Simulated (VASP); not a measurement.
Input of a VASP 6.6.1 run:

Contents of POSCAR:

```
Ti
1.0
    3.1777888630      0.0000000000      0.0000000000
   -1.5888944315      2.7520458832      0.0000000000
    0.0000000000      0.0000000000      4.0382723830
Ti
2
Direct
    0.3333333333      0.6666666667      0.2500000000
    0.6666666667      0.3333333333      0.7500000000
```

The input INCAR.step1:

```
SYSTEM = Ti
ALGO = Normal
EDIFF = 1E-4
ENCUT = 520
GGA = PE
ISMEAR = -1
LASPH = .TRUE.
LCHARG = .FALSE.
LREAL = .FALSE.
LWAVE = .TRUE.
NBANDS = 19
NELM = 100
PREC = Accurate
SIGMA = 0.02
```

Contents of INCAR.step2:

```
SYSTEM = Ti
ALGO = Normal
EDIFF = 1E-6
ENCUT = 520
ISIF = 2
ISMEAR = -1
ISTART = 1
LASPH = .TRUE.
LCHARG = .FALSE.
LMIXTAU = .TRUE.
LREAL = .FALSE.
LWAVE = .FALSE.
METAGGA = R2SCAN
NBANDS = 19
NELM = 100
PREC = Accurate
SIGMA = 0.02
```

The input KPOINTS:

```
k-points
0
G
  24 24 12
  0 0 0
```

Potentials or basis: VASP PAW PBE potentials, release 64 (Ti_sv).

Command:

```console
$ cat potpaw_PBE.64/Ti_sv/POTCAR > POTCAR
$ cp INCAR.step1 INCAR
$ mpirun -np 1 vasp_std > vasp.out
$ cp INCAR.step2 INCAR
$ mpirun -np 1 vasp_std > vasp.out
```

**Question.** Predict the band gap on the k mesh.

**Answer.** Zero (bands 12 and 13 overlap by 0.93 eV).

**Question.** Predict the pressure.

**Answer.** -1.1 GPa.

Stress tensor (GPa, compression positive):
```
-6.92  0.00  0.00
 0.00 -6.92  0.00
 0.00  0.00 10.50
```

Caveat: the stress differs along the axes, from -7 to 10 GPa; the PAW data sets were made with another functional, which shifts forces and pressure a little.

Run time: the r2SCAN single point behind this (2 atoms in its input) took 11 min of wall time on one MPI rank of AMD EPYC 9R45 (Zen 5). The host was shared, so the time is rough.
